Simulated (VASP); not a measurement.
A run of VASP 6.6.1:

Contents of INCAR:

```
SYSTEM = CoSi2
PREC     = Accurate       ! precision mode
ENCUT    = 600            ! plane-wave cutoff, eV
EDIFF    = 1E-7           ! SCF threshold, eV
ISMEAR   = 0              ! smearing method
SIGMA    = 0.1            ! smearing width, eV
LREAL    = .False.        ! projectors in reciprocal space
LASPH    = .True.         ! aspherical terms in the spheres
NELM     = 120            ! most SCF steps
ALGO     = Normal         ! electronic algorithm
ISIF     = 3              ! what is computed and relaxed
LWAVE    = .False.        ! write WAVECAR
LCHARG   = .False.        ! write CHGCAR
GGA      = PE             ! functional
IBRION   = 2              ! ionic algorithm
NSW      = 60             ! ionic steps
EDIFFG   = -0.04          ! ionic threshold
GGA_COMPAT= .False.      
NELMIN   = 4
```

File KPOINTS:

```
regular mesh
0
Gamma
  6 6 6
  0 0 0
```

POSCAR

```
CoSi2
1.0
    0.0000000000      2.6564197500      2.6564197500
    2.6564197500      0.0000000000      2.6564197500
    2.6564197500      2.6564197500      0.0000000000
Co Si
1 2
Direct
    0.0000000000      0.0000000000      0.0000000000
    0.7500000000      0.7500000000      0.7500000000
    0.2500000000      0.2500000000      0.2500000000
```

Potentials or basis: VASP PAW PBE potentials, release 64 (Co, Si).

Launch:

```console
$ cat potpaw_PBE.64/Co/POTCAR potpaw_PBE.64/Si/POTCAR > POTCAR
$ mpirun -np 1 vasp_std > vasp.out
```

Hardware: 1 thread of AMD EPYC (Zen 3), on a shared host.

Question: Estimate the wall time of this run.

Answer: It took 35 s on 1 thread of AMD EPYC (Zen 3), with other jobs on the host, peak memory 0.14 GiB. Counts: scf iterations 35, k points 16, ion steps 3.
